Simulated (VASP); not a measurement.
Input of a VASP 6.6.1 run:

File INCAR:

```
SYSTEM = TiO2
PREC     = Accurate       ! precision mode
ENCUT    = 520            ! plane-wave cutoff, eV
EDIFF    = 1E-7           ! SCF threshold, eV
ISMEAR   = 0              ! smearing method
SIGMA    = 0.02           ! smearing width, eV
LREAL    = .FALSE.        ! projectors in reciprocal space
LASPH    = .TRUE.         ! aspherical terms in the spheres
NELM     = 60             ! most SCF steps
ALGO     = Normal         ! electronic algorithm
ISIF     = 2              ! what is computed and relaxed
LWAVE    = .FALSE.        ! write WAVECAR
LCHARG   = .FALSE.        ! write CHGCAR
GGA      = PE             ! functional
NBANDS   = 33             ! bands
```

Contents of KPOINTS:

```
Automatic mesh
0
G
  10 10 10
  0 0 0
```

The input POSCAR:

```
TiO2
1.0
   -1.8997259864      1.8997259864      4.8487524507
    1.8997259864     -1.8997259864      4.8487524507
    1.8997259864      1.8997259864     -4.8487524507
Ti O
2 4
Direct
    0.0000000000      0.0000000000      0.0000000000
    0.7500000000      0.2500000000      0.5000000000
    0.7935048997      0.7935048997      0.0000000000
    0.2064951003      0.2064951003      0.0000000000
    0.9564951003      0.4564951003      0.5000000000
    0.5435048997      0.0435048997      0.5000000000
```

Potentials or basis: VASP PAW PBE potentials, release 64 (Ti_sv, O).

The run is started by

```sh
$ cat potpaw_PBE.64/Ti_sv/POTCAR potpaw_PBE.64/O/POTCAR > POTCAR
$ mpirun -np 1 vasp_std > vasp.out
```

Estimate the largest force.

0.018 eV/Å.

Predict the band gap on the k mesh.

2.11 eV (least direct gap 2.41 eV).

Predict the pressure.

0.7 GPa.

Forces in eV/Å, atoms in the order of the input:
```
Ti   0.000  0.000  0.000
Ti   0.000  0.000  0.000
O    0.000  0.000 -0.018
O    0.000  0.000  0.018
O    0.000  0.000  0.018
O    0.000  0.000 -0.018
```

A k mesh can miss the band edges.

The PBE single point behind this (6 atoms in its input) took 5.4 min on one MPI rank of Intel Xeon 6975P-C (Granite Rapids). The host was shared with other jobs.
